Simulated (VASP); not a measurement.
# SrNb (I4_1/amd) in VASP: single point with PBE

Aim: the single point of SrNb with PBE.

Program: VASP 6.6.1. These are calculated values, not measurements. Logs are shortened: lines on timing, memory, paths and dates and some standing lists are left out, and cuts for length are marked.

### Step 1. The cell of the first run

The typed cell holds 4 atoms: a = 5.288 Å, b = 5.288 Å, c = 5.288 Å, α = 119.98°, β = 119.98°, γ = 90.03°.

The cell was generated, and may not be a known phase.

### Step 2. Single point, PBE

Contents of INCAR:

```
SYSTEM = SrNb
PREC = Accurate ; ENCUT = 520
EDIFF = 1E-6 ; ISMEAR = 0
SIGMA = 0.1 ; LREAL = .FALSE.
LASPH = .TRUE. ; NELM = 80
ALGO = Fast ; ISIF = 2
LWAVE = .FALSE. ; LCHARG = .FALSE.
GGA = PE ; NBANDS = 31
```

Contents of KPOINTS:

```
regular mesh
0
G
  10 10 10
  0 0 0
```

Contents of POSCAR:

```
SrNb
1.0
   -2.6448623355      2.6448623355      3.7384353694
    2.6448623355     -2.6448623355      3.7384353694
    2.6448623355      2.6448623355     -3.7384353694
Sr Nb
2 2
Direct
    0.2500000000      0.7500000000      0.5000000000
    0.5000000000      0.5000000000      0.0000000000
    0.7500000000      0.2500000000      0.5000000000
    0.0000000000      0.0000000000      0.0000000000
```

Potentials or basis: VASP PAW PBE potentials, release 64 (Sr_sv, Nb_sv).

The run is started by

```sh
cat potpaw_PBE.64/Sr_sv/POTCAR potpaw_PBE.64/Nb_sv/POTCAR > POTCAR
mpirun -np 1 vasp_std > vasp.out
```

OUTCAR:

```text
SYSTEM = SrNb
   PREC = Accurate
   ENCUT = 520
   EDIFF = 1E-6
   ISMEAR = 0
   LREAL = .FALSE.
   LASPH = .TRUE.
   NELM = 80
   ISIF = 2
   GGA = PE

 ion  position               nearest neighbor table
   1  0.250  0.750  0.500-   4 3.24   2 3.24   2 3.24   4 3.24   2 3.24   4 3.24   4 3.24   2 3.24
                             3 3.74   3 3.74   3 3.74   3 3.74   3 3.74   3 3.74
   2  0.500  0.500  0.000-   1 3.24   3 3.24   1 3.24   3 3.24   1 3.24   3 3.24   1 3.24   3 3.24
                             4 3.74   4 3.74   4 3.74   4 3.74   4 3.74   4 3.74
   3  0.750  0.250  0.500-   2 3.24   2 3.24   2 3.24   2 3.24   1 3.74   1 3.74   1 3.74   1 3.74
                             1 3.74   1 3.74
   4  0.000  0.000  0.000-   1 3.24   1 3.24   1 3.24   1 3.24   2 3.74   2 3.74   2 3.74   2 3.74
                             2 3.74   2 3.74

  LATTYP: Found a body centered tetragonal cell.
 ALAT       =     5.2897246710
 C/A-ratio  =     1.4134706821

  Lattice vectors:

 A1 = (  -2.6448623355,   2.6448623355,   3.7384353694)
 A2 = (   2.6448623355,  -2.6448623355,   3.7384353694)
 A3 = (   2.6448623355,   2.6448623355,  -3.7384353694)

Analysis of symmetry for initial positions (statically):
=====================================================================
 Subroutine PRICEL returns:
 Original cell was already a primitive cell.

 Routine SETGRP: Setting up the symmetry group for a
 body centered tetragonal supercell.

 Subroutine GETGRP returns: Found 16 space group operations
 (whereof  8 operations were pure point group operations)
 out of a pool of 16 trial point group operations.

The static configuration has the point symmetry D_2d.
 The point group associated with its full space group is D_4h.

Analysis of symmetry for dynamics (positions and initial velocities):
=====================================================================
 Subroutine PRICEL returns:
 Original cell was already a primitive cell.

 Routine SETGRP: Setting up the symmetry group for a
 body centered tetragonal supercell.

 Subroutine GETGRP returns: Found 16 space group operations
 (whereof  8 operations were pure point group operations)
 out of a pool of 16 trial point group operations.

The dynamic configuration has the point symmetry D_2d.
 The point group associated with its full space group is D_4h.

 Subroutine INISYM returns: Found 16 space group operations
 (whereof  8 operations are pure point group operations),
 and found     1 'primitive' translations

----------------------------------------------------------------------------------------

                                     Primitive cell

  volume of cell :     104.6059

  direct lattice vectors                    reciprocal lattice vectors
    -2.644862336  2.644862336  3.738435369     0.000000000  0.189045756  0.133745792
     2.644862336 -2.644862336  3.738435369     0.189045756  0.000000000  0.133745792
     2.644862336  2.644862336 -3.738435369     0.189045756  0.189045756  0.000000000

  length of vectors
     5.288335519  5.288335519  5.288335519     0.231573390  0.231573390  0.267351072

  position of ions in fractional coordinates (direct lattice)
     0.250000000  0.750000000  0.500000000
     0.500000000  0.500000000  0.000000000
     0.750000000  0.250000000  0.500000000
     0.000000000  0.000000000  0.000000000

  ion indices of the primitive-cell ions
   primitive index   ion index
                 1           1
                 2           2
                 3           3
                 4           4

----------------------------------------------------------------------------------------

 KPOINTS: regular mesh

Automatic generation of k-mesh.
 Grid dimensions read from file:
 generate k-points for:   10   10   10

 Generating k-lattice:

  Cartesian coordinates                     Fractional coordinates (reciprocal lattice)
     0.000000000  0.018904576  0.013374579     0.100000000  0.000000000  0.000000000
     0.018904576  0.000000000  0.013374579     0.000000000  0.100000000  0.000000000
     0.018904576  0.018904576  0.000000000     0.000000000  0.000000000  0.100000000

  Length of vectors
     0.023157339  0.023157339  0.026735107

  Shift w.r.t. Gamma in fractional coordinates (k-lattice)
     0.000000000  0.000000000  0.000000000

 Subroutine IBZKPT returns following result:
 ===========================================

 Found    102 irreducible k-points:

 Following reciprocal coordinates:
            Coordinates               Weight
  0.000000  0.000000  0.000000      1.000000
  0.100000  0.000000 -0.000000      8.000000
  0.200000  0.000000 -0.000000      8.000000
  0.300000  0.000000  0.000000      8.000000
  0.400000  0.000000 -0.000000      8.000000
  0.500000  0.000000 -0.000000      4.000000
[... 16 lines left out ...]
  0.300000  0.300000  0.000000      8.000000
  0.400000  0.300000 -0.000000     16.000000
 [... further k-points ...]
   k-points           NKPTS =    102   k-points in BZ     NKDIM =    102   number of bands    NBANDS=     31
   number of dos      NEDOS =    301   number of ions     NIONS =      4
   total plane-waves  NPLWV =  64000
   dimension x,y,z NGX =    40 NGY =   40 NGZ =   40
   dimension x,y,z NGXF=    80 NGYF=   80 NGZF=   80
   ions per type =               2   2
   NGX,Y,Z   is equivalent  to a cutoff of  12.57, 12.57, 12.57 a.u.
   NGXF,Y,Z  is equivalent  to a cutoff of  25.15, 25.15, 25.15 a.u.
 SYSTEM =  SrNb
   PREC   = accura    normal or accurate (medium, high low for compatibility)
   ISTART =      0    job   : 0-new  1-cont  2-samecut
   ICHARG =      2    charge: 1-file 2-atom 10-const
   ISPIN  =      1    spin polarized calculation?
   LNONCOLLINEAR =      F non collinear calculations
   LSORBIT =      F    spin-orbit coupling
   LASPH  =      T    aspherical Exc in radial PAW
   ENCUT  =  520.0 eV  38.22 Ry    6.18 a.u.   9.83  9.83  9.83*2*pi/ulx,y,z
   NELM   =     80;   NELMIN=  2; NELMDL= -5     # of ELM steps
   EDIFF  = 0.1E-05   stopping-criterion for ELM
   LREAL  =      F    real-space projection
   EDIFFG = 0.1E-04   stopping-criterion for IOM
   NSW    =      0    number of steps for IOM
   IBRION =     -1    ionic relax: 0-MD 1-quasi-New 2-CG
   NFREE  =      0    steps in history (QN), initial steepest desc. (CG)
   ISIF   =      2    stress and relaxation
   ISYM   =      2    0-nonsym 1-usesym 2-fastsym
   POTIM  = 0.5000    time-step for ionic-motion
   TEBEG  =    0.0;   TEEND  =   0.0 temperature during run
   PSTRESS=    0.0 pullay stress
   NELECT =      46.0000    total number of electrons
   NUPDOWN=      -1.0000    fix difference up-down
   EMIN   =  10.00;   EMAX   =-10.00  energy-range for DOS
   EFERMI =   0.00;   METHOD = LEGACY
   ISMEAR =     0;   SIGMA  =   0.10  broadening in eV -4-tet -1-fermi 0-gaus
   EFERMI_NEDOS =   21; number of points for ismear=-14 and -15
   IALGO  =     68    algorithm
   IMIX   =      4    mixing-type and parameters
     AMIX     =   0.40;   BMIX     =  1.00
     AMIX_MAG =   1.60;   BMIX_MAG =  1.00
  volume/ion in A,a.u.               =      26.15       176.48
  Fermi-wavevector in a.u.,A,eV,Ry     =   1.244922  2.352561 21.086724  1.549831
  Thomas-Fermi vector in A             =   2.379167
   LORBIT       =      0    0 simple, 1 ext, 2 COOP (PROOUT), +10 PAW based schemes
   GGA     = PE    functional components
   LHFCALC =     F    Hartree Fock is set to
   AEXX    =    0.0000 exact exchange contribution
   IVDW    =     0    specifies the selected vdW correction
   LEPSILON=     F    determine dielectric tensor
   LRPA    =     F    only Hartree local field effects (RPA)
 non-spin polarized calculation
 RMM-DIIS sequential band-by-band and
 Gauss-broadening in eV      SIGMA  =   0.10
  energy-cutoff  :      520.00
  volume of cell :      104.61
 maximum number of plane-waves:      2840
   NGX = 19   NGY = 19   NGZ = 19

 number of electron      45.9999998 magnetization

 Free energy of the ion-electron system (eV)
  ---------------------------------------------------
  ext. energy  EPLUGINS =         0.00000000
  ---------------------------------------------------
  free energy    TOTEN  =       -19.57416286 eV

  energy without entropy =      -19.55182382  energy(sigma->0) =      -19.56299334

 E-fermi :   5.6866     XC(G=0): -10.3047

 val. band max:        5.6827501726   @ k =  -0.2000   0.2000   0.2000
 cond. band min:       5.6903949424   @ k =   0.5000   0.0000  -0.0000
 fundamental gap:      0.0076447697
 Fermi energy:         5.6866448177

 k-point     1 :       0.0000    0.0000    0.0000
  band No.  band energies     occupation
      1     -48.8958      2.00000
      2     -48.8502      2.00000
      3     -29.4311      2.00000
      4     -29.1601      2.00000
      5     -24.9899      2.00000
      6     -24.9899      2.00000
[... 23 lines left out ...]
     30       8.1167      0.00000
     31      10.7688      0.00000

 k-point     2 :       0.1000    0.0000   -0.0000
  band No.  band energies     occupation
      1     -48.8950      2.00000
      2     -48.8510      2.00000
      3     -29.4266      2.00000
      4     -29.1652      2.00000
      5     -24.9916      2.00000
      6     -24.9915      2.00000
[... 23 lines left out ...]
     30       8.1254      0.00000
     31      10.7446      0.00000

 k-point     3 :       0.2000    0.0000   -0.0000
  band No.  band energies     occupation
      1     -48.8927      2.00000
      2     -48.8534      2.00000
      3     -29.4137      2.00000
      4     -29.1796      2.00000
      5     -24.9958      2.00000
      6     -24.9957      2.00000
[... 23 lines left out ...]
     30       8.1800      0.00000
     31       9.5446      0.00000

 k-point     4 :       0.3000    0.0000    0.0000
  band No.  band energies     occupation
      1     -48.8893      2.00000
      2     -48.8567      2.00000
      3     -29.3950      2.00000
      4     -29.2002      2.00000
      5     -25.0007      2.00000
      6     -25.0006      2.00000
[... 23 lines left out ...]
     30       8.2919      0.00000
     31       9.1305      0.00000

 k-point     5 :       0.4000    0.0000   -0.0000
  band No.  band energies     occupation
      1     -48.8860      2.00000
      2     -48.8601      2.00000
      3     -29.3763      2.00000
      4     -29.2205      2.00000
      5     -25.0044      2.00000
      6     -25.0044      2.00000
[... 23 lines left out ...]
     30       8.4039      0.00000
     31       9.6817      0.00000
[... 542 lines left out ...]
     30       8.1936      0.00000
     31       9.3027      0.00000

 k-point    22 :      -0.2000    0.2000    0.0000
  band No.  band energies     occupation
      1     -48.8915      2.00000
      2     -48.8546      2.00000
      3     -29.4070      2.00000
      4     -29.1869      2.00000
      5     -25.0024      2.00000
      6     -25.0023      2.00000
[... 23 lines left out ...]
     30       8.1376      0.00000
     31       9.9940      0.00000

 k-point    23 :       0.3000    0.3000    0.0000
  band No.  band energies     occupation
      1     -48.8809      2.00000
      2     -48.8651      2.00000
      3     -29.3467      2.00000
      4     -29.2515      2.00000
      5     -25.0163      2.00000
      6     -25.0109      2.00000
[... 23 lines left out ...]
     30       7.8129      0.00000
     31       9.8858      0.00000

 k-point    24 :       0.4000    0.3000   -0.0000
  band No.  band energies     occupation
      1     -48.8784      2.00000
      2     -48.8676      2.00000
      3     -29.3323      2.00000
      4     -29.2664      2.00000
      5     -25.0179      2.00000
      6     -25.0150      2.00000
[... 23 lines left out ...]
     30       7.8763      0.00000
     31       9.4576      0.00000

 [... further k-points ...]
[... 5 lines left out ...]
  --------------------------------------------------------------------------------------
  -------------------------------------------------------------------------------------
  Total        0.0840841      0.0840841      0.0902235      0.0000000     -0.0000000      0.0000000
  in kB        1.2878589      1.2878589      1.3818922      0.0000000     -0.0000000      0.0000000
  external PRESSURE =       1.3192033 kB  Pullay stress =       0.0000000 kB

 VOLUME and BASIS-vectors are now :
 -----------------------------------------------------------------------------
  energy-cutoff  :      520.00
  volume of cell :      104.61
      direct lattice vectors                 reciprocal lattice vectors
    -2.644862336  2.644862336  3.738435369     0.000000000  0.189045756  0.133745792
     2.644862336 -2.644862336  3.738435369     0.189045756  0.000000000  0.133745792
     2.644862336  2.644862336 -3.738435369     0.189045756  0.189045756  0.000000000

 POSITION                                       TOTAL-FORCE (eV/Angst)
 -----------------------------------------------------------------------------------
      2.64486      0.00000      1.86922         0.000000     -0.000000      0.000000
      0.00000      0.00000      3.73844         0.000000     -0.000000      0.000000
      0.00000      2.64486      1.86922        -0.000000      0.000000      0.000000
      0.00000      0.00000      0.00000         0.000000     -0.000000     -0.000000
 -----------------------------------------------------------------------------------
    total drift:                               -0.000000     -0.000000      0.000000

  FREE ENERGIE OF THE ION-ELECTRON SYSTEM (eV)
  ---------------------------------------------------
  free  energy   TOTEN  =       -19.5741628613 eV

  energy  without entropy=      -19.5518238170  energy(sigma->0) =      -19.56299334
```

Run time: 17 min. Hardware: 1 thread of Intel Xeon Platinum 8259CL at 2.50GHz (Skylake/Cascade Lake), shared host; peak memory 0.45 GiB.

What came out:

- Free energy: -19.5742 eV
- Pressure: 0.1 GPa
- Band gap on the k mesh: zero (bands 23 and 24 overlap by 0.22 eV)
